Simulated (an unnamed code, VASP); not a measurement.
## One calculation of Cs, two programs

```
CELL_PARAMETERS angstrom
0.00000 5.30271 5.30271
5.30271 0.00000 5.30271
5.30271 5.30271 0.00000
ATOMIC_POSITIONS crystal
Cs 0.12500 0.12500 0.12500
Cs 0.87500 0.87500 0.87500
```

Alike in both runs: task relaxation of cell and atoms; functional PBE; k mesh 5 × 5 × 5; occupations fermi-dirac, width 0.1 eV; no spin polarisation.

|  | VASP | unnamed code |
| --- | --- | --- |
| version | VASP 6.6.1 | unnamed code |
| potentials or method | VASP PAW PBE potentials, release 64 (Cs_sv), cutoff 500 eV | plane waves (420 eV) with PAW, scalar-relativistic |
| valence electrons in the cell | 18 | 18 |

|  | VASP | unnamed code | unnamed code less VASP |
| --- | --- | --- | --- |
| relaxed volume (Å³/atom) | 187.17 | 185.18 | -1.987 |
| relaxed length of the cell vector where the two differ most in proportion (Å) | 8.090 | 8.061 | -0.0287 |

Neither program's run includes spin-orbit coupling. Noted on VASP's run: the volume moved by over 15 %.

Cost of the runs:

- unnamed code: 29 s of wall time on 1 thread of an Intel Xeon Platinum 8259CL (Skylake/Cascade Lake), started by `dft run input.yaml --threads 1 --pin off --max-ram 3584MiB --backend cpu --events-out ev --progress --plain --runs-dir out`.

Each time is that of a single run on a host shared with other jobs, which can slow it. The unnamed code's time covers its whole relaxation, of 5 steps. The unnamed code was a development build.
